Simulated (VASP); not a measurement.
## ZnS: single point with PBE

The system is ZnS.

```xyz
8
Lattice="6.6071 0.0000 0.0000 0.0000 6.6071 0.0000 0.0000 0.0000 3.6456" Properties=species:S:1:pos:R:3 pbc="T T T"
Zn    4.4204    4.4204    1.8228
Zn    1.1169    5.4903    0.9114
Zn    2.1867    2.1867    0.0000
Zn    5.4903    1.1169    2.7342
S     5.4905    5.4905    0.0000
S     2.1870    4.4202    2.7342
S     1.1166    1.1166    1.8228
S     4.4202    2.1870    0.9114
```

The cell was generated, and may not be a known phase.

```json
{
  "Program": "VASP 6.6.1",
  "Task": "single point",
  "Functional": "PBE",
  "Potentials or basis": "VASP PAW PBE potentials, release 64 (Zn, S)",
  "Cutoff": "520 eV",
  "k mesh": "4 × 4 × 8",
  "Occupations": "gaussian, width 0.02 eV",
  "Spin": "no spin polarisation",
  "Dipole correction": "no",
  "Further INCAR settings": "ALGO = Normal; EDIFF = 1e-06; NBANDS = 46"
}
```

```json
{
  "Pressure": "0.2 GPa",
  "Band gap on the k mesh": "1.59 eV (least direct gap 1.74 eV)"
}
```

Forces on the atoms (eV/Å):
```
Zn  -0.002 -0.002  0.000
Zn  -0.002  0.002  0.000
Zn   0.002  0.002  0.000
Zn   0.002 -0.002  0.000
S    0.002  0.002  0.000
S    0.002 -0.002  0.000
S   -0.002 -0.002  0.000
S   -0.002  0.002  0.000
```

Levels at points of the mesh, in eV from the valence-band top:
| k point | band 34 | band 35 | band 36 | band 37 | band 38 | band 39 |
| --- | --- | --- | --- | --- | --- | --- |
| (0.00, 0.00, 0.00) | -0.27 | -0.27 | -0.15 | 1.59 | 3.77 | 3.77 |
| (0.50, 0.00, 0.00) | -0.80 | -0.41 | -0.41 | 3.25 | 3.25 | 4.06 |
| (0.50, 0.50, 0.00) | -0.60 | -0.53 | -0.53 | 3.49 | 3.49 | 3.92 |
| (0.00, 0.00, 0.50) | -1.74 | -0.97 | -0.97 | 2.90 | 2.90 | 3.23 |
| (0.50, 0.00, 0.50) | -1.10 | -0.63 | -0.63 | 2.85 | 2.85 | 4.07 |
| (0.50, 0.50, 0.50) | -1.11 | -1.11 | -1.11 | 3.09 | 3.09 | 3.09 |

Run time: 3.6 min on 1 thread of Intel(R) Xeon(R) Platinum 8259CL CPU @ 2.50GHz (Skylake/Cascade Lake), with other jobs on the host, peak memory 0.34 GiB.

A k mesh can miss the band edges.
